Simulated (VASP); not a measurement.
Here is a VASP 6.6.1 calculation.

File INCAR:

```
SYSTEM = GePt
ALGO = Normal ; EDIFF = 1E-6
ENCUT = 520 ; GGA = PE
ISIF = 2 ; ISMEAR = 0
LASPH = .TRUE. ; LCHARG = .FALSE.
LREAL = .FALSE. ; LWAVE = .FALSE.
NBANDS = 58 ; NELM = 100
PREC = Accurate ; SIGMA = 0.1
```

File KPOINTS:

```
k-points
0
G
  6 10 6
  0 0 0
```

File POSCAR:

```
GePt
1.0
    5.8275222712      0.0000000000      0.0000000000
    0.0000000000      3.7443933808      0.0000000000
    0.0000000000      0.0000000000      6.1906795972
Ge Pt
4 4
Direct
    0.8132402243      0.7500000000      0.5874295293
    0.1867597757      0.2500000000      0.4125704707
    0.6867597757      0.2500000000      0.0874295293
    0.3132402243      0.7500000000      0.9125704707
    0.0019993815      0.7500000000      0.1929409302
    0.9980006185      0.2500000000      0.8070590698
    0.4980006185      0.2500000000      0.6929409302
    0.5019993815      0.7500000000      0.3070590698
```

Potentials or basis: VASP PAW PBE potentials, release 64 (Ge_d, Pt).

Run with:

```bash
$ cat potpaw_PBE.64/Ge_d/POTCAR potpaw_PBE.64/Pt/POTCAR > POTCAR
$ mpirun -np 1 vasp_std > vasp.out
```

Task: Estimate the largest force.

Result: 0.009 eV/Å.

Task: What does it give for the band gap on the k mesh?

Result: Zero (bands 48 and 49 overlap by 1.36 eV).

Task: What does it give for the pressure?

Result: 0.0 GPa.

Forces in eV/Å, atoms in the order of the input:
```
Ge   0.003  0.000  0.006
Ge  -0.003  0.000 -0.006
Ge  -0.003  0.000  0.006
Ge   0.003  0.000 -0.006
Pt  -0.009  0.000  0.003
Pt   0.009  0.000 -0.003
Pt   0.009  0.000  0.003
Pt  -0.009  0.000 -0.003
```

Caveat: spin-orbit coupling is left out, which moves the levels of the heavy elements.

The PBE single point behind this (8 atoms in its input) took 15 min of wall time on one MPI rank of Intel Xeon 8259CL. The host was shared with other jobs, which can slow a run.
